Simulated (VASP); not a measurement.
Input of a VASP 6.6.1 run:

Contents of INCAR:

```
SYSTEM = YN
ALGO = Normal
EDIFF = 1E-6
ENCUT = 600
GGA = PE
GGA_COMPAT = .FALSE.
ISIF = 2
ISMEAR = -1
LASPH = .TRUE.
LCHARG = .FALSE.
LREAL = .FALSE.
LWAVE = .FALSE.
NBANDS = 15
NELM = 120
PREC = Accurate
SIGMA = 0.05
```

KPOINTS

```
k-points
0
G
  14 14 14
  0 0 0
```

POSCAR

```
YN
1.0
    2.5774679186      0.0000000000      0.0000000000
    0.0000000000      2.5774679186      0.0000000000
    0.0000000000      0.0000000000      2.5774679186
Y N
1 1
Direct
    0.0000000000      0.0000000000      0.0000000000
    0.5000000000      0.5000000000      0.5000000000
```

Potentials or basis: VASP PAW PBE potentials, release 64 (Y_sv, N).

Run with:

```sh
$ cat potpaw_PBE.64/Y_sv/POTCAR potpaw_PBE.64/N/POTCAR > POTCAR
$ mpirun -np 1 vasp_std > vasp.out
```

Q: What does it give for the band gap on the k mesh?

A: Zero (band 8 reaches 9.89 eV, above the bottom of band 9 at 8.43 eV).

Q: What does it give for the pressure?

A: 169.6 GPa.

Timing: the PBE single point behind this (2 atoms in its input) took 23 s (wall time) on one MPI rank of AMD EPYC 9R45 (Zen 5). The host was shared with other jobs, which can slow a run.
